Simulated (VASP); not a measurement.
The system is Se.

```
Se
1.0
     4.41010    0.00000    0.00000
    -2.20505    3.81926    0.00000
     0.00000    0.00000    4.99288
Se
3
Cartesian
  0.9821 0.0000 1.6643
  -0.4910 0.8505 3.3286
  1.7140 2.9688 0.0000
```

```yaml
Program: VASP 6.6.1
Task: relaxation of shape and atoms at fixed volume
Functional: PBE
Potentials_or_basis: VASP PAW PBE potentials, release 64 (Se)
Cutoff: 600 eV
k_mesh: 6 × 6 × 6
Occupations: gaussian, width 0.02 eV
Spin: no spin polarisation
```

At the start: pressure 2.0 GPa; volume 28.03 Å³/atom.

Q: How do energy, volume and symmetry change on relaxing?

A: Over 6 steps the energy falls by 4.8 meV/atom; space group P3_121 (No. 152, to 0.1 Å) before and after.

The path:
```csv
step,energy change (eV),largest force (eV/Å),pressure (GPa),volume (Å³)
1,0.0000,0.3406,2.00,84.10
2,-0.0127,0.0716,0.88,84.10
3,-0.0138,0.0291,0.43,84.10
4,-0.0138,0.0229,0.47,84.10
5,-0.0142,0.0141,0.44,84.10
6,-0.0144,0.0021,0.41,84.10
```

Final structure:
```xyz
3
Lattice="4.3789 0.0000 0.0000 -2.1894 3.7922 0.0000 0.0000 0.0000 5.0644" Properties=species:S:1:pos:R:3 pbc="T T T"
Se    0.9957    0.0000    1.6881
Se   -0.4978    0.8623    3.3763
Se    1.6916    2.9299    0.0000
```

The PBE cell relaxation behind this (3 atoms in its input) took 94 s (wall time) on one MPI rank of Intel Xeon Platinum 8488C (Sapphire Rapids). Command: `mpirun -np 1 vasp_std > vasp.out`. The host was shared with other jobs, which can slow a run.
